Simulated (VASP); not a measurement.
# AlAs in VASP: further runs

AlAs is run at these levels: PBE+D3(BJ); tasks: single point.

All numbers are computed with VASP 6.6.1; they aren't measurements. Logs are shortened: lines on timing, memory, paths and dates and some standing lists are left out, and cuts for length are marked.

## 1. The cell of the first run

The cell holds a slab with vacuum, 4 atoms: a = 4.038 Å, b = 4.038 Å, c = 18.417 Å, α = 90.00°, β = 90.00°, γ = 120.00°.

## 2. Single point, PBE+D3(BJ)

File INCAR:

```
SYSTEM = AlAs
  ALGO = Normal
  DIPOL = 0.5 0.5 0.368
  EDIFF = 1E-6
  ENCUT = 400
  GGA = PE
  GGA_COMPAT = .FALSE.
  IDIPOL = 3
  ISIF = 2
  ISMEAR = 0
  IVDW = 12
  LASPH = .TRUE.
  LCHARG = .FALSE.
  LDIPOL = .TRUE.
  LREAL = .FALSE.
  LWAVE = .FALSE.
  NBANDS = 16
  NELM = 120
  NELMDL = -8
  PREC = Accurate
  SIGMA = 0.05
```

File KPOINTS:

```
k-points
0
G
  9 9 1
  0 0 0
```

File POSCAR:

```
AlAs
1.0
    4.0381638309      0.0000000000      0.0000000000
   -2.0190819154      3.4971524622      0.0000000000
    0.0000000000      0.0000000000     18.4172773539
Al As
2 2
Direct
    0.3333333333      0.6666666667      0.2692384212
    0.6666666667      0.3333333333      0.4906956213
    0.6666666667      0.3333333333      0.2443357894
    0.3333333333      0.6666666667      0.4657929895
```

Potentials or basis: VASP PAW PBE potentials, release 64 (Al, As).

Command:

```console
> cat potpaw_PBE.64/Al/POTCAR potpaw_PBE.64/As/POTCAR > POTCAR
> mpirun -np 1 vasp_std > vasp.out
```

OUTCAR:

```text
SYSTEM = AlAs
   EDIFF = 1E-6
   ENCUT = 400
   GGA = PE
   ISIF = 2
   ISMEAR = 0
   IVDW = 12
   LASPH = .TRUE.
   LREAL = .FALSE.
   NELM = 120
   NELMDL = -8
   PREC = Accurate
 IVDW          = 12

 ion  position               nearest neighbor table
   1  0.333  0.667  0.269-   3 2.38   3 2.38   3 2.38
   2  0.667  0.333  0.491-   4 2.38   4 2.38   4 2.38
   3  0.667  0.333  0.244-   1 2.38   1 2.38   1 2.38
   4  0.333  0.667  0.466-   2 2.38   2 2.38   2 2.38

  LATTYP: Found a hexagonal cell.
 ALAT       =     4.0381638309
 C/A-ratio  =     4.5608048918

  Lattice vectors:

 A1 = (   4.0381638309,   0.0000000000,   0.0000000000)
 A2 = (  -2.0190819154,   3.4971524622,   0.0000000000)
 A3 = (   0.0000000000,   0.0000000000,  18.4172773539)

Analysis of symmetry for initial positions (statically):
=====================================================================
 Subroutine PRICEL returns:
 Original cell was already a primitive cell.

 Routine SETGRP: Setting up the symmetry group for a
 hexagonal supercell.

 Subroutine GETGRP returns: Found  6 space group operations
 (whereof  6 operations were pure point group operations)
 out of a pool of 24 trial point group operations.

The static configuration has the point symmetry C_3v.

Analysis of symmetry for dynamics (positions and initial velocities):
=====================================================================
 Subroutine PRICEL returns:
 Original cell was already a primitive cell.

 Routine SETGRP: Setting up the symmetry group for a
 hexagonal supercell.

 Subroutine GETGRP returns: Found  6 space group operations
 (whereof  6 operations were pure point group operations)
 out of a pool of 24 trial point group operations.

The dynamic configuration has the point symmetry C_3v.

 Subroutine INISYM returns: Found  6 space group operations
 (whereof  6 operations are pure point group operations),
 and found     1 'primitive' translations

----------------------------------------------------------------------------------------

                                     Primitive cell

  volume of cell :     260.0902

  direct lattice vectors                    reciprocal lattice vectors
     4.038163831  0.000000000  0.000000000     0.247637303  0.142973464  0.000000000
    -2.019081915  3.497152462  0.000000000     0.000000000  0.285946927  0.000000000
     0.000000000  0.000000000 18.417277354     0.000000000  0.000000000  0.054296842

  length of vectors
     4.038163831  4.038163831 18.417277354     0.285946927  0.285946927  0.054296842

  position of ions in fractional coordinates (direct lattice)
     0.333333333  0.666666667  0.269238421
     0.666666667  0.333333333  0.490695621
     0.666666667  0.333333333  0.244335789
     0.333333333  0.666666667  0.465792990

  ion indices of the primitive-cell ions
   primitive index   ion index
                 1           1
                 2           2
                 3           3
                 4           4

----------------------------------------------------------------------------------------

 KPOINTS: k-points

Automatic generation of k-mesh.
 Grid dimensions read from file:
 generate k-points for:    9    9    1

 Generating k-lattice:

  Cartesian coordinates                     Fractional coordinates (reciprocal lattice)
     0.027515256  0.015885940  0.000000000     0.111111111  0.000000000  0.000000000
     0.000000000  0.031771881  0.000000000     0.000000000  0.111111111  0.000000000
     0.000000000  0.000000000  0.054296842     0.000000000  0.000000000  1.000000000

  Length of vectors
     0.031771881  0.031771881  0.054296842

  Shift w.r.t. Gamma in fractional coordinates (k-lattice)
     0.000000000  0.000000000  0.000000000

 Subroutine IBZKPT returns following result:
 ===========================================

 Found     12 irreducible k-points:

 Following reciprocal coordinates:
            Coordinates               Weight
  0.000000  0.000000  0.000000      1.000000
  0.111111 -0.000000  0.000000      6.000000
  0.222222 -0.000000  0.000000      6.000000
  0.333333  0.000000  0.000000      6.000000
  0.444444 -0.000000  0.000000      6.000000
  0.111111  0.111111  0.000000      6.000000
  0.222222  0.111111  0.000000     12.000000
  0.333333  0.111111  0.000000     12.000000
  0.444444  0.111111  0.000000      6.000000
  0.222222  0.222222  0.000000      6.000000
  0.333333  0.222222  0.000000     12.000000
  0.333333  0.333333  0.000000      2.000000
   k-points           NKPTS =     12   k-points in BZ     NKDIM =     12   number of bands    NBANDS=     16
   number of dos      NEDOS =    301   number of ions     NIONS =      4
   total plane-waves  NPLWV =  94080
   dimension x,y,z NGX =    28 NGY =   28 NGZ =  120
   dimension x,y,z NGXF=    56 NGYF=   56 NGZF=  240
   ions per type =               2   2
   NGX,Y,Z   is equivalent  to a cutoff of  11.53, 11.53, 10.83 a.u.
   NGXF,Y,Z  is equivalent  to a cutoff of  23.05, 23.05, 21.66 a.u.
 SYSTEM =  AlAs
   PREC   = accura    normal or accurate (medium, high low for compatibility)
   ISTART =      0    job   : 0-new  1-cont  2-samecut
   ICHARG =      2    charge: 1-file 2-atom 10-const
   ISPIN  =      1    spin polarized calculation?
   LNONCOLLINEAR =      F non collinear calculations
   LSORBIT =      F    spin-orbit coupling
   LASPH  =      T    aspherical Exc in radial PAW
   ENCUT  =  400.0 eV  29.40 Ry    5.42 a.u.   6.59  6.59 30.03*2*pi/ulx,y,z
   NELM   =    120;   NELMIN=  2; NELMDL= -8     # of ELM steps
   EDIFF  = 0.1E-05   stopping-criterion for ELM
   LREAL  =      F    real-space projection
   EDIFFG = 0.1E-04   stopping-criterion for IOM
   NSW    =      0    number of steps for IOM
   IBRION =     -1    ionic relax: 0-MD 1-quasi-New 2-CG
   NFREE  =      0    steps in history (QN), initial steepest desc. (CG)
   ISIF   =      2    stress and relaxation
   ISYM   =      2    0-nonsym 1-usesym 2-fastsym
   POTIM  = 0.5000    time-step for ionic-motion
   TEBEG  =    0.0;   TEEND  =   0.0 temperature during run
   PSTRESS=    0.0 pullay stress
   NELECT =      16.0000    total number of electrons
   NUPDOWN=      -1.0000    fix difference up-down
   EMIN   =  10.00;   EMAX   =-10.00  energy-range for DOS
   EFERMI =   0.00;   METHOD = LEGACY
   ISMEAR =     0;   SIGMA  =   0.05  broadening in eV -4-tet -1-fermi 0-gaus
   EFERMI_NEDOS =   21; number of points for ismear=-14 and -15
   IALGO  =     38    algorithm
   IMIX   =      4    mixing-type and parameters
     AMIX     =   0.40;   BMIX     =  1.00
     AMIX_MAG =   1.60;   BMIX_MAG =  1.00
  volume/ion in A,a.u.               =      65.02       438.79
  Fermi-wavevector in a.u.,A,eV,Ry     =   0.646259  1.221253  5.682489  0.417651
  Thomas-Fermi vector in A             =   1.714184
   LORBIT       =      0    0 simple, 1 ext, 2 COOP (PROOUT), +10 PAW based schemes
   GGA     = PE    functional components
   LHFCALC =     F    Hartree Fock is set to
   AEXX    =    0.0000 exact exchange contribution
   IVDW    =    12    specifies the selected vdW correction
   LEPSILON=     F    determine dielectric tensor
   LRPA    =     F    only Hartree local field effects (RPA)
 non-spin polarized calculation
 Gauss-broadening in eV      SIGMA  =   0.05
  energy-cutoff  :      400.00
  volume of cell :      260.09
 maximum number of plane-waves:      4789
 NGX is ok and might be reduce to    28
   NGX = 13   NGY = 13   NGZ = 61

 number of electron      15.9999999 magnetization

 dipolmoment           0.000000      0.000000     -0.151710 electrons x Angstroem

 Free energy of the ion-electron system (eV)
  ---------------------------------------------------
  ext. energy  EPLUGINS =         0.00000000
  ---------------------------------------------------
  free energy    TOTEN  =       -16.86305422 eV

  energy without entropy =      -16.86305422  energy(sigma->0) =      -16.86305422

 E-fermi :  -1.3962     XC(G=0):  -4.0629

 val. band max:       -1.6507149798   @ k =   0.3333   0.3333   0.0000
 cond. band min:      -0.7139683122   @ k =   0.0000   0.0000   0.0000
 fundamental gap:      0.9367466676
 Fermi energy:        -1.3961666764

 k-point     1 :       0.0000    0.0000    0.0000
  band No.  band energies     occupation
      1     -13.5321      2.00000
      2     -12.3933      2.00000
      3      -5.0275      2.00000
      4      -3.3325      2.00000
      5      -3.1754      2.00000
      6      -3.1754      2.00000
[... 8 lines left out ...]
     15       3.2421      0.00000
     16       3.2474      0.00000

 k-point     2 :       0.1111   -0.0000    0.0000
  band No.  band energies     occupation
      1     -13.4331      2.00000
      2     -12.2941      2.00000
      3      -4.9666      2.00000
      4      -4.1046      2.00000
      5      -3.3475      2.00000
      6      -3.2508      2.00000
[... 8 lines left out ...]
     15       3.1024      0.00000
     16       3.4243      0.00000

 k-point     3 :       0.2222   -0.0000    0.0000
  band No.  band energies     occupation
      1     -13.1556      2.00000
      2     -12.0161      2.00000
      3      -5.6823      2.00000
      4      -4.7465      2.00000
      5      -4.1777      2.00000
      6      -3.7143      2.00000
[... 8 lines left out ...]
     15       3.6602      0.00000
     16       3.9516      0.00000
[... 134 lines left out ...]
 k-point    11 :       0.3333    0.2222    0.0000
  band No.  band energies     occupation
      1     -12.3270      2.00000
      2     -11.1864      2.00000
      3      -7.5304      2.00000
      4      -6.4423      2.00000
      5      -5.4756      2.00000
      6      -4.3547      2.00000
[... 8 lines left out ...]
     15       4.3862      0.00000
     16       4.8197      0.00000

 k-point    12 :       0.3333    0.3333    0.0000
  band No.  band energies     occupation
      1     -12.2339      2.00000
      2     -11.0933      2.00000
      3      -7.5552      2.00000
      4      -6.4701      2.00000
      5      -5.8561      2.00000
      6      -4.7313      2.00000
[... 8 lines left out ...]
     15       4.8696      0.00000
     16       4.8913      0.00000

------------------------ aborting loop because EDIFF is reached ----------------------------------------

 vacuum level on the upper side and lower side of the slab       (xc-potential included)        -0.955         0.922

 Edisp (eV)   -0.72824

 E8    (eV) :    -0.3274

  FORCE on cell =-STRESS in cart. coord.  units (eV):
  Direction    XX          YY          ZZ          XY          YZ          ZX
  --------------------------------------------------------------------------------------
  -------------------------------------------------------------------------------------
  Total       0.23274     0.23274    -1.09193     0.00000     0.00000     0.00000
  in kB       1.43370     1.43370    -6.72639     0.00000     0.00000     0.00000
  external pressure =       -1.29 kB  Pullay stress =        0.00 kB

 VOLUME and BASIS-vectors are now :
 -----------------------------------------------------------------------------
  energy-cutoff  :      400.00
  volume of cell :      260.09
      direct lattice vectors                 reciprocal lattice vectors
     4.038163831  0.000000000  0.000000000     0.247637303  0.142973464  0.000000000
    -2.019081915  3.497152462  0.000000000     0.000000000  0.285946927  0.000000000
     0.000000000  0.000000000 18.417277354     0.000000000  0.000000000  0.054296842

 POSITION                                       TOTAL-FORCE (eV/Angst)
 -----------------------------------------------------------------------------------
     -0.00000      2.33143      4.95864         0.000000      0.000000      0.273481
      2.01908      1.16572      9.03728        -0.000000      0.000000     -0.131359
      2.01908      1.16572      4.50000         0.000000      0.000000      0.006701
     -0.00000      2.33143      8.57864        -0.000000     -0.000000     -0.148823
 -----------------------------------------------------------------------------------
    total drift:                               -0.000000     -0.000000      0.000033

  FREE ENERGIE OF THE ION-ELECTRON SYSTEM (eV)
  ---------------------------------------------------
  free  energy   TOTEN  =       -17.5912911532 eV

  energy  without entropy=      -17.5912911532  energy(sigma->0) =      -17.59129115

 vacuum level on the upper side and lower side of the slab         2.138         4.083
```

It took 2.7 min on 1 thread of Intel Xeon 8481C, shared host; peak memory 0.29 GiB.

Results:

```yaml
Free_energy: -17.5913 eV
Largest_force: 0.273 eV/Å
Band_gap_on_the_k_mesh: 0.94 eV (least direct gap 1.23 eV)
Dispersion_energy_per_atom: -0.182 eV
```

Forces in eV/Å, atoms in the order of the input:
```
Al   0.000  0.000  0.273
Al   0.000  0.000 -0.131
As   0.000  0.000  0.007
As   0.000  0.000 -0.149
```

Levels at points of the mesh, in eV from the valence-band top:
| k point | band 4 | band 5 | band 6 | band 7 | band 8 | band 9 | band 10 | band 11 | band 12 | band 13 |
| --- | --- | --- | --- | --- | --- | --- | --- | --- | --- | --- |
| (0.00, 0.00, 0.00) | -1.68 | -1.52 | -1.52 | -0.40 | -0.40 | 0.94 | 1.93 | 2.85 | 3.79 | 3.79 |

## 3. Single point, PBE+D3(BJ) (layers slid over each other)

File INCAR:

```
PREC = Accurate
ENCUT = 400
EDIFF = 1E-6
ISMEAR = 0
SIGMA = 0.05
LREAL = F
LASPH = T
NELM = 120
ALGO = Normal
ISIF = 2
LWAVE = F
LCHARG = T
LDIPOL = T
IDIPOL = 3
DIPOL = 0.5 0.5 0.368
GGA = PE
IVDW = 12
LELF = T
LVHAR = T
LVACPOTAV = T
NBANDS = 16
GGA_COMPAT = F
NELMDL = -8
```

File KPOINTS:

```
regular mesh
0
Gamma
  9 9 1
```

File POSCAR:

```
AlAs
1.0
    4.0381638309      0.0000000000      0.0000000000
   -2.0190819154      3.4971524622      0.0000000000
    0.0000000000      0.0000000000     18.4172773539
Al As
2 2
Direct
    0.3333333333      0.6666666667      0.2692384212
    1.0000000000      1.0000000000      0.4906956213
    0.6666666667      0.3333333333      0.2443357894
    0.6666666667      1.3333333333      0.4657929895
```

Potentials or basis: VASP PAW PBE potentials, release 64 (Al, As).

Command:

```console
> cat potpaw_PBE.64/Al/POTCAR potpaw_PBE.64/As/POTCAR > POTCAR
> mpirun -np 1 vasp_std > vasp.out
```

Run time: 1.9 min. Hardware: 1 thread of Intel Xeon (Emerald Rapids), shared host; peak memory 0.29 GiB.

It converged, with:

| Quantity | Value |
| --- | --- |
| Free energy | -17.4193 eV |
| Largest force | 0.105 eV/Å |
| Band gap on the k mesh | 0.84 eV (least direct gap 1.17 eV) |
| Dispersion energy per atom | -0.183 eV |

Forces on the atoms (eV/Å):
```
Al   0.000  0.000  0.025
Al   0.000  0.000  0.104
As   0.000  0.000 -0.105
As   0.000  0.000 -0.023
```

Levels at points of the mesh, in eV from the valence-band top:
| k point | band 6 | band 7 | band 8 | band 9 | band 10 | band 11 |
| --- | --- | --- | --- | --- | --- | --- |
| (0.00, 0.00, 0.00) | -1.48 | -0.81 | -0.81 | 0.84 | 1.69 | 2.88 |

Caveat: the cell differs from its parent crystal (layers slid over each other).
